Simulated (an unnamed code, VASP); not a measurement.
# Two plane-wave programs on Mg2NCl

File POSCAR:

```
Mg2NCl
1.0
    1.7676467595      1.0205513324      6.0295101583
   -1.7676467595      1.0205513324      6.0295101583
    0.0000000000     -2.0411026649      6.0295101583
Mg N Cl
2 1 1
Direct
    0.2110357315      0.2110357315      0.2110357315
    0.7889642685      0.7889642685      0.7889642685
    0.5000000000      0.5000000000      0.5000000000
    0.0000000000      0.0000000000      0.0000000000
```

The input INCAR.step1:

```
ALGO = Normal
EDIFF = 1E-4
ENCUT = 520
GGA = PE
ISMEAR = 0
LASPH = True
LCHARG = False
LREAL = False
LWAVE = True
NBANDS = 16
NELM = 60
PREC = Accurate
SIGMA = 0.02
```

Contents of INCAR.step2:

```
ALGO = Normal
EDIFF = 1E-6
ENCUT = 520
ISIF = 2
ISMEAR = 0
ISTART = 1
LASPH = True
LCHARG = False
LMIXTAU = True
LREAL = False
LWAVE = False
METAGGA = R2SCAN
NBANDS = 16
NELM = 60
PREC = Accurate
SIGMA = 0.02
```

File KPOINTS:

```
k-points
0
Gamma
  9 9 9
```

Input for the unnamed code:

```yaml
crystal:
  lattice:
    - [1.7676467595, 1.0205513324, 6.0295101583]
    - [-1.7676467595, 1.0205513324, 6.0295101583]
    - [0.0, -2.0411026649, 6.0295101583]
  atoms:
    - { symbol: Mg, position: [0.2110357315, 0.2110357315, 0.2110357315] }
    - { symbol: Mg, position: [0.7889642685, 0.7889642685, 0.7889642685] }
    - { symbol: "N", position: [0.5, 0.5, 0.5] }
    - { symbol: Cl, position: [0.0, 0.0, 0.0] }
basis:
  ecutwfc: 500
kpoints:
  mp_grid: { grid: [9, 9, 9] }
hamiltonian:
  xc: r2scan
scf:
  occupations: { method: gaussian, width: 0.02 }
output:
  forces: true
  stress: true
  eigenvalues: true
```

Alike in both runs: task single point; functional r2SCAN; k mesh 9 × 9 × 9; occupations gaussian, width 0.02 eV; no spin polarisation.

|  | VASP | unnamed code |
| --- | --- | --- |
| version | VASP 6.6.1 | unnamed code |
| potentials or method | VASP PAW PBE potentials, release 64 (Mg, N, Cl) | scalar-relativistic, plane waves, PAW |
| plane-wave cutoff (eV) | 520 | 500 |
| valence electrons in the cell | 16 | 32 |

|  | VASP | unnamed code | unnamed code less VASP |
| --- | --- | --- | --- |
| gap on the k mesh at the Fermi level (eV) | 2.72 | 2.73 | +0.010 |
| least direct gap on the mesh (eV) | 2.72 | 2.73 | +0.010 |
| pressure (GPa) | -7.1 | -6.7 | +0.43 |
| traceless stress, the component that is largest in VASP (GPa) | 7.22 | 7.11 | -0.106 |
| rms of the force components (eV/Å) | 1.086 | 1.098 | +0.0122 |

VASP's potentials were made for PBE, not for r2SCAN. Atom by atom the forces differ by 0.012 eV/Å (rms over components). With one functional, cell and mesh, what is left measures potentials, basis and numerics. VASP's potentials hold 16 valence electrons a cell and the unnamed code's 32, so a difference there can come from the potentials and not from the codes.

How long it took:

|  | unnamed code | VASP |
| --- | --- | --- |
| wall time | 27 s | not given |
| run on | 1 thread | 1 core |
| processor | not recorded | Intel Xeon Platinum 8488C (Sapphire Rapids) |
| launch command | `dft run input.yaml --threads 1 --pin off --max-ram 1331MiB --backend cpu --events-out ev --progress --plain --runs-dir out` | `mpirun -np 1 vasp_std > vasp.out` |

Each time is that of a single run on a host shared with other jobs, which can slow it. A run may also have computed things that aren't shown. The unnamed code was a development build. These times show the scale of the cost.
